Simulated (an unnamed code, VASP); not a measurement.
**Au in VASP and in the unnamed code**

Contents of INCAR:

```
PREC = Accurate
ENCUT = 600
EDIFF = 1E-6
ISMEAR = -1
SIGMA = 0.15
LREAL = False
LASPH = True
NELM = 80
ALGO = Normal
ISIF = 3
LWAVE = False
LCHARG = False
GGA = CA
IBRION = 2
NSW = 80
EDIFFG = -0.001
```

The input KPOINTS:

```
Automatic mesh
0
Gamma
  14 14 14
```

The input POSCAR:

```
Au
1.0
    0.0000000000      2.0238288612      2.0238288612
    2.0238288612      0.0000000000      2.0238288612
    2.0238288612      2.0238288612      0.0000000000
Au
1
Direct
    0.0000000000      0.0000000000      0.0000000000
```

Input for the unnamed code:

```yaml
crystal:
  lattice:
    - [0.0, 2.0238288612, 2.0238288612]
    - [2.0238288612, 0.0, 2.0238288612]
    - [2.0238288612, 2.0238288612, 0.0]
  atoms:
    - { symbol: Au, position: [0.0, 0.0, 0.0] }
basis:
  ecutwfc: 420
kpoints:
  mp_grid: { grid: [14, 14, 14] }
hamiltonian:
  xc: lda
  pseudopotentials: { kind: paw, paw: { folder: soft_1 } }
scf:
  occupations: { method: fermi_dirac, width: 0.15 }
output:
  forces: true
  stress: true
  eigenvalues: true
  write_density: true
  write_potential: true
  elf: true
  volumetric_format: npy
relax:
  adjacent_minimum: "off"
  f_tol: 0.001
  max_steps: 60
  cell: { stress_tol: 0.01 }
```

Alike in both runs: task relaxation of cell and atoms; functional LDA; k mesh 14 × 14 × 14; occupations fermi-dirac, width 0.15 eV; no spin polarisation.

|  | VASP | unnamed code |
| --- | --- | --- |
| version | VASP 6.6.1 | unnamed code |
| potentials or method | VASP PAW LDA potentials, release 64 (Au), cutoff 600 eV | scalar-relativistic, plane waves, PAW |
| valence electrons in the cell | 11 | 19 |

|  | VASP | unnamed code | unnamed code less VASP |
| --- | --- | --- | --- |
| gap on the k mesh at the Fermi level, each at its own relaxed structure (eV) | none | none | - |
| relaxed volume (Å³/atom) | 16.63 | 16.58 | -0.049 |
| relaxed cell length with the largest relative difference (Å) | 2.865 | 2.862 | -0.0028 |

LDA's correlation is that of Perdew and Zunger in VASP and of Perdew and Wang (1992) in the unnamed code. A gap of «none» marks a metal or a gap that the smearing closes. VASP's potentials hold 11 valence electrons a cell and the unnamed code's 19, so a difference there can come from the potentials and not from the codes.

Spin-orbit coupling is off throughout.

How long it took:

- unnamed code: 1 s of wall time on 4 threads of an Intel Xeon 6975P-C (Granite Rapids), started by `dft run input.yaml --threads 4 --pin off --max-ram 10240MiB --backend cpu --events-out ev --progress --plain --runs-dir out`.

Each run was timed once on a shared host, so it is rough. The unnamed code's time covers its whole relaxation, of 4 steps. The unnamed code was a development build.
